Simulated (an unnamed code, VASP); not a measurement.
**Cd: VASP beside the unnamed code**

```
Cd
1.0
     2.92566    0.00000    0.00000
    -1.46283    2.53370    0.00000
     0.00000    0.00000    5.36826
Cd
2
Direct
  0.33333 0.66667 0.25000
  0.66667 0.33333 0.75000
```

Change from the starting cell: volume scaled by 1, PAW files.

Alike in both runs: task single point; functional LDA; k mesh 16 × 16 × 9; occupations fermi-dirac, width 0.1 eV; no spin polarisation.

|  | VASP | unnamed code |
| --- | --- | --- |
| version | VASP 6.6.1 | unnamed code |
| potentials or method | VASP PAW LDA potentials, release 64 (Cd_sv_GW) | PAW with the unnamed code's default frozen-core files, scalar-relativistic |
| plane-wave cutoff (eV) | 630 | 420 |
| valence electrons in the cell | 40 | 40 |

VASP gave:

```
pressure (GPa)                                                : -0.1
traceless stress, the component that is largest in VASP (GPa) : -0.06
```

**Question.** Estimate the unnamed code's values.

**Answer.** Pressure (GPa): 0.0; traceless stress, the component that is largest in VASP (GPa): 0.02.

LDA's correlation is that of Perdew and Zunger in VASP and of Perdew and Wang (1992) in the unnamed code.

Cost of the runs:

- unnamed code: 3.7 s of wall time on 1 thread of an Intel Xeon 6975P-C (Granite Rapids), started by `dft run input.yaml --threads 1 --pin off --max-ram 2048MiB --backend cpu --events-out ev --progress --plain --runs-dir out`.

Each run was timed once on a host shared with other jobs, which can slow it. A run may also have computed things that aren't shown. The unnamed code was a development build. These times show the scale of the cost.
